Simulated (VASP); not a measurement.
# CoRe2 (R-3m) in VASP: single point with PBE

Aim: the single point of CoRe2 with PBE.

Program: VASP 6.6.1. These are calculated values, not measurements. Logs are shortened: lines on timing, memory, paths and dates and some standing lists are left out, and cuts for length are marked.

## Step 1: The cell of the first run

Symmetry: R-3m, No. 166, trigonal system. The conventional cell has a = 2.720 Å, b = 2.720 Å, c = 19.161 Å, α = 90.00°, β = 90.00°, γ = 120.00°. Within 3.4 Å of Co (site symmetry -3m) lie 6 Re at 2.61 Å and 6 Co at 2.72 Å. Re (site symmetry 3m) has 3 Co at 2.61 Å and 9 Re at 2.71 to 2.72 Å within 3.4 Å.

## Step 2: Single point, PBE

INCAR

```
PREC = Accurate
ENCUT = 520
EDIFF = 1E-6
ISMEAR = 0
SIGMA = 0.1
LREAL = False
LASPH = True
NELM = 60
ALGO = Fast
ISIF = 2
LWAVE = False
LCHARG = False
GGA = PE
NBANDS = 18
```

KPOINTS

```
regular mesh
0
Gamma
  18 18 18
```

POSCAR

```
CoRe2
1.0
    1.3599715209      0.7851799237      6.3869689294
   -1.3599715209      0.7851799237      6.3869689294
    0.0000000000     -1.5703598474      6.3869689294
Co Re
1 2
Direct
    0.0000000000      0.0000000000      0.0000000000
    0.7755548658      0.7755548658      0.7755548658
    0.2244451342      0.2244451342      0.2244451342
```

Potentials or basis: VASP PAW PBE potentials, release 64 (Co, Re).

On the command line:

```sh
cat potpaw_PBE.64/Co/POTCAR potpaw_PBE.64/Re/POTCAR > POTCAR
mpirun -np 1 vasp_std > vasp.out
```

OUTCAR:

```text
PREC = Accurate
   ENCUT = 520
   EDIFF = 1E-6
   ISMEAR = 0
   LREAL = False
   LASPH = True
   NELM = 60
   ISIF = 2
   GGA = PE

 ion  position               nearest neighbor table
   1  0.000  0.000  0.000-   2 2.61   2 2.61   3 2.61   3 2.61   2 2.61   3 2.61
   2  0.776  0.776  0.776-   1 2.61   1 2.61   1 2.61   3 2.71   3 2.71   3 2.71
   3  0.224  0.224  0.224-   1 2.61   1 2.61   1 2.61   2 2.71   2 2.71   2 2.71

  LATTYP: Found a trigonal (rhomboedric) cell.
 ALAT       =     6.5771880128
 COS(alpha) =     0.9144915350

  Lattice vectors:

 A1 = (   1.3599715209,   0.7851799237,   6.3869689294)
 A2 = (  -1.3599715209,   0.7851799237,   6.3869689294)
 A3 = (   0.0000000000,  -1.5703598474,   6.3869689294)

Analysis of symmetry for initial positions (statically):
=====================================================================
 Subroutine PRICEL returns:
 Original cell was already a primitive cell.

 Routine SETGRP: Setting up the symmetry group for a
 trigonal (rhombohedral) supercell.

 Subroutine GETGRP returns: Found 12 space group operations
 (whereof 12 operations were pure point group operations)
 out of a pool of 12 trial point group operations.

The static configuration has the point symmetry D_3d.

Analysis of symmetry for dynamics (positions and initial velocities):
=====================================================================
 Subroutine PRICEL returns:
 Original cell was already a primitive cell.

 Routine SETGRP: Setting up the symmetry group for a
 trigonal (rhombohedral) supercell.

 Subroutine GETGRP returns: Found 12 space group operations
 (whereof 12 operations were pure point group operations)
 out of a pool of 12 trial point group operations.

The dynamic configuration has the point symmetry D_3d.

 Subroutine INISYM returns: Found 12 space group operations
 (whereof 12 operations are pure point group operations),
 and found     1 'primitive' translations

----------------------------------------------------------------------------------------

                                     Primitive cell

  volume of cell :      40.9209

  direct lattice vectors                    reciprocal lattice vectors
     1.359971521  0.785179924  6.386968929     0.367654758  0.212265573  0.052189597
    -1.359971521  0.785179924  6.386968929    -0.367654758  0.212265573  0.052189597
     0.000000000 -1.570359847  6.386968929     0.000000000 -0.424531147  0.052189597

  length of vectors
     6.577188013  6.577188013  6.577188013     0.427727072  0.427727072  0.427727072

  position of ions in fractional coordinates (direct lattice)
     0.000000000  0.000000000  0.000000000
     0.775554866  0.775554866  0.775554866
     0.224445134  0.224445134  0.224445134

  ion indices of the primitive-cell ions
   primitive index   ion index
                 1           1
                 2           2
                 3           3

----------------------------------------------------------------------------------------

 KPOINTS: regular mesh

Automatic generation of k-mesh.
 Grid dimensions read from file:
 generate k-points for:   18   18   18

 Generating k-lattice:

  Cartesian coordinates                     Fractional coordinates (reciprocal lattice)
     0.020425264  0.011792532  0.002899422     0.055555556  0.000000000 -0.000000000
    -0.020425264  0.011792532  0.002899422     0.000000000  0.055555556 -0.000000000
     0.000000000 -0.023585064  0.002899422    -0.000000000 -0.000000000  0.055555556

  Length of vectors
     0.023762615  0.023762615  0.023762615

  Shift w.r.t. Gamma in fractional coordinates (k-lattice)
     0.000000000  0.000000000  0.000000000

 Subroutine IBZKPT returns following result:
 ===========================================

 Found    580 irreducible k-points:

 Following reciprocal coordinates:
            Coordinates               Weight
  0.000000  0.000000  0.000000      1.000000
  0.055556 -0.000000  0.000000      6.000000
  0.111111 -0.000000  0.000000      6.000000
  0.166667 -0.000000 -0.000000      6.000000
  0.222222  0.000000  0.000000      6.000000
  0.277778  0.000000  0.000000      6.000000
[... 16 lines left out ...]
 -0.277778  0.055556 -0.000000     12.000000
 -0.222222  0.055556  0.000000     12.000000
 [... further k-points ...]
   k-points           NKPTS =    580   k-points in BZ     NKDIM =    580   number of bands    NBANDS=     18
   number of dos      NEDOS =    301   number of ions     NIONS =      3
   total plane-waves  NPLWV = 125000
   dimension x,y,z NGX =    50 NGY =   50 NGZ =   50
   dimension x,y,z NGXF=   100 NGYF=  100 NGZF=  100
   ions per type =               1   2
   NGX,Y,Z   is equivalent  to a cutoff of  12.64, 12.64, 12.64 a.u.
   NGXF,Y,Z  is equivalent  to a cutoff of  25.28, 25.28, 25.28 a.u.
 SYSTEM =  unknown system
   PREC   = accura    normal or accurate (medium, high low for compatibility)
   ISTART =      0    job   : 0-new  1-cont  2-samecut
   ICHARG =      2    charge: 1-file 2-atom 10-const
   ISPIN  =      1    spin polarized calculation?
   LNONCOLLINEAR =      F non collinear calculations
   LSORBIT =      F    spin-orbit coupling
   LASPH  =      T    aspherical Exc in radial PAW
   ENCUT  =  520.0 eV  38.22 Ry    6.18 a.u.  12.23 12.23 12.23*2*pi/ulx,y,z
   NELM   =     60;   NELMIN=  2; NELMDL= -5     # of ELM steps
   EDIFF  = 0.1E-05   stopping-criterion for ELM
   LREAL  =      F    real-space projection
   EDIFFG = 0.1E-04   stopping-criterion for IOM
   NSW    =      0    number of steps for IOM
   IBRION =     -1    ionic relax: 0-MD 1-quasi-New 2-CG
   NFREE  =      0    steps in history (QN), initial steepest desc. (CG)
   ISIF   =      2    stress and relaxation
   ISYM   =      2    0-nonsym 1-usesym 2-fastsym
   POTIM  = 0.5000    time-step for ionic-motion
   TEBEG  =    0.0;   TEEND  =   0.0 temperature during run
   PSTRESS=    0.0 pullay stress
   NELECT =      23.0000    total number of electrons
   NUPDOWN=      -1.0000    fix difference up-down
   EMIN   =  10.00;   EMAX   =-10.00  energy-range for DOS
   EFERMI =   0.00;   METHOD = LEGACY
   ISMEAR =     0;   SIGMA  =   0.10  broadening in eV -4-tet -1-fermi 0-gaus
   EFERMI_NEDOS =   21; number of points for ismear=-14 and -15
   IALGO  =     68    algorithm
   IMIX   =      4    mixing-type and parameters
     AMIX     =   0.40;   BMIX     =  1.00
     AMIX_MAG =   1.60;   BMIX_MAG =  1.00
  volume/ion in A,a.u.               =      13.64        92.05
  Fermi-wavevector in a.u.,A,eV,Ry     =   1.351043  2.553101 24.834939  1.825317
  Thomas-Fermi vector in A             =   2.478497
   LORBIT       =      0    0 simple, 1 ext, 2 COOP (PROOUT), +10 PAW based schemes
   GGA     = PE    functional components
   LHFCALC =     F    Hartree Fock is set to
   AEXX    =    0.0000 exact exchange contribution
   IVDW    =     0    specifies the selected vdW correction
   LEPSILON=     F    determine dielectric tensor
   LRPA    =     F    only Hartree local field effects (RPA)
 non-spin polarized calculation
 RMM-DIIS sequential band-by-band and
 Gauss-broadening in eV      SIGMA  =   0.10
  energy-cutoff  :      520.00
  volume of cell :       40.92
 maximum number of plane-waves:      1116
 NGX is ok and might be reduce to    50
   NGX = 25   NGY = 25   NGZ = 25

 number of electron      23.0000002 magnetization

 Free energy of the ion-electron system (eV)
  ---------------------------------------------------
  ext. energy  EPLUGINS =         0.00000000
  ---------------------------------------------------
  free energy    TOTEN  =       -31.56482822 eV

  energy without entropy =      -31.54686329  energy(sigma->0) =      -31.55584576

 E-fermi :   8.3714     XC(G=0): -13.5348

 val. band max:        8.3709150770   @ k =  -0.4444   0.4444   0.2222
 cond. band min:       8.3715757389   @ k =  -0.2778  -0.3889   0.2222
 fundamental gap:      0.0006606618
 Fermi energy:         8.3713534241

 k-point     1 :       0.0000    0.0000    0.0000
  band No.  band energies     occupation
      1      -1.2668      2.00000
      2       1.2827      2.00000
      3       3.0425      2.00000
      4       6.5645      2.00000
      5       6.5645      2.00000
      6       6.5860      2.00000
[... 10 lines left out ...]
     17      11.2153      0.00000
     18      11.2153      0.00000

 k-point     2 :       0.0556   -0.0000    0.0000
  band No.  band energies     occupation
      1      -1.1391      2.00000
      2       1.4189      2.00000
      3       3.1225      2.00000
      4       6.2303      2.00000
      5       6.3268      2.00000
      6       6.6003      2.00000
[... 10 lines left out ...]
     17      11.2360      0.00000
     18      11.3746      0.00000

 k-point     3 :       0.1111   -0.0000    0.0000
  band No.  band energies     occupation
      1      -0.7680      2.00000
      2       1.8064      2.00000
      3       3.3426      2.00000
      4       5.7190      2.00000
      5       5.8292      2.00000
      6       6.3319      2.00000
[... 10 lines left out ...]
     17      11.2725      0.00000
     18      11.7648      0.00000

 k-point     4 :       0.1667   -0.0000   -0.0000
  band No.  band energies     occupation
      1      -0.1917      2.00000
      2       2.3659      2.00000
      3       3.6158      2.00000
      4       5.2670      2.00000
      5       5.2813      2.00000
      6       5.9813      2.00000
[... 10 lines left out ...]
     17      11.2871      0.00000
     18      12.2617      0.00000

 k-point     5 :       0.2222    0.0000    0.0000
  band No.  band energies     occupation
      1       0.5208      2.00000
      2       2.8961      2.00000
      3       3.7332      2.00000
      4       4.7404      2.00000
      5       5.0851      2.00000
      6       5.7380      2.00000
[... 10 lines left out ...]
     17      11.2711      0.00000
     18      12.8096      0.00000

 k-point     6 :       0.2778    0.0000    0.0000
  band No.  band energies     occupation
      1       1.2536      2.00000
      2       3.0694      2.00000
      3       3.6307      2.00000
      4       4.2934      2.00000
      5       5.0605      2.00000
      6       5.7880      2.00000
[... 10 lines left out ...]
     17      11.3829      0.00000
     18      13.3983      0.00000

 k-point     7 :       0.3333    0.0000    0.0000
  band No.  band energies     occupation
      1       1.8228      2.00000
      2       2.8755      2.00000
      3       3.5811      2.00000
      4       3.9216      2.00000
      5       4.9474      2.00000
      6       5.9192      2.00000
[... 10 lines left out ...]
     17      11.6381      0.00000
     18      14.0147      0.00000

 k-point     8 :       0.3889   -0.0000    0.0000
  band No.  band energies     occupation
      1       2.0822      2.00000
      2       2.5983      2.00000
      3       3.5587      2.00000
      4       3.7633      2.00000
      5       4.8377      2.00000
      6       6.0538      2.00000
[... 10 lines left out ...]
     17      12.1289      0.00000
     18      14.5926      0.00000
[... 229 lines left out ...]
     17      13.9093      0.00000
     18      14.8792      0.00000

 k-point    20 :      -0.4444    0.0556    0.0000
  band No.  band energies     occupation
      1       2.2869      2.00000
      2       2.3951      2.00000
      3       3.3707      2.00000
      4       3.9183      2.00000
      5       4.8608      2.00000
      6       6.1044      2.00000
[... 10 lines left out ...]
     17      14.0850      0.00000
     18      14.6011      0.00000

 k-point    21 :      -0.3889    0.0556   -0.0000
  band No.  band energies     occupation
      1       2.2417      2.00000
      2       2.5673      2.00000
      3       3.4697      2.00000
      4       3.8910      2.00000
      5       4.8633      2.00000
      6       6.0129      2.00000
[... 10 lines left out ...]
     17      13.2079      0.00000
     18      14.6469      0.00000

 k-point    22 :      -0.3333    0.0556    0.0000
  band No.  band energies     occupation
      1       2.0976      2.00000
      2       2.8255      2.00000
      3       3.5869      2.00000
      4       3.8746      2.00000
      5       4.9310      2.00000
      6       5.8932      2.00000
[... 10 lines left out ...]
     17      12.3030      0.00000
     18      14.1587      0.00000

 k-point    23 :      -0.2778    0.0556   -0.0000
  band No.  band energies     occupation
      1       1.6597      2.00000
      2       3.1034      2.00000
      3       3.6251      2.00000
      4       4.1207      2.00000
      5       5.0468      2.00000
      6       5.7933      2.00000
[... 10 lines left out ...]
     17      11.7428      0.00000
     18      13.5889      0.00000

 k-point    24 :      -0.2222    0.0556    0.0000
  band No.  band energies     occupation
      1       0.9685      2.00000
      2       3.1704      2.00000
      3       3.7528      2.00000
      4       4.4854      2.00000
      5       5.0473      2.00000
      6       5.6501      2.00000
[... 10 lines left out ...]
     17      11.4401      0.00000
     18      13.0495      0.00000

 [... further k-points ...]

------------------------ aborting loop because EDIFF is reached ----------------------------------------

  FORCE on cell =-STRESS in cart. coord.  units (eV):
  Direction    XX          YY          ZZ          XY          YZ          ZX
  --------------------------------------------------------------------------------------
  -------------------------------------------------------------------------------------
  Total       -0.0316156     -0.0316156     -0.1202473      0.0000000      0.0000000     -0.0000000
  in kB       -1.2378487     -1.2378487     -4.7080488      0.0000000      0.0000000     -0.0000000
  external PRESSURE =      -2.3945821 kB  Pullay stress =       0.0000000 kB

 VOLUME and BASIS-vectors are now :
 -----------------------------------------------------------------------------
  energy-cutoff  :      520.00
  volume of cell :       40.92
      direct lattice vectors                 reciprocal lattice vectors
     1.359971521  0.785179924  6.386968929     0.367654758  0.212265573  0.052189597
    -1.359971521  0.785179924  6.386968929    -0.367654758  0.212265573  0.052189597
     0.000000000 -1.570359847  6.386968929     0.000000000 -0.424531147  0.052189597

 POSITION                                       TOTAL-FORCE (eV/Angst)
 -----------------------------------------------------------------------------------
      0.00000      0.00000      0.00000         0.000000     -0.000000      0.000000
      0.00000      0.00000     14.86033         0.000000     -0.000000      0.019533
      0.00000      0.00000      4.30057         0.000000      0.000000     -0.019533
 -----------------------------------------------------------------------------------
    total drift:                               -0.000000     -0.000000      0.000000

  FREE ENERGIE OF THE ION-ELECTRON SYSTEM (eV)
  ---------------------------------------------------
  free  energy   TOTEN  =       -31.5648282166 eV

  energy  without entropy=      -31.5468632949  energy(sigma->0) =      -31.55584576
```

Wall time 48 min (1 thread of Intel Xeon Platinum 8488C (Sapphire Rapids), shared host); peak memory 0.71 GiB.

What came out:

* Free energy: -31.5648 eV
* Pressure: -0.2 GPa
* Largest force: 0.020 eV/Å
* Band gap on the k mesh: zero (an odd number of electrons rules out a gap without spin polarisation)

Forces on the atoms (eV/Å):
```
Co   0.000  0.000  0.000
Re   0.000  0.000  0.020
Re   0.000  0.000 -0.020
```

Caveat: spin-orbit coupling is left out, which moves the levels of the heavy elements; the run has no spin polarisation.
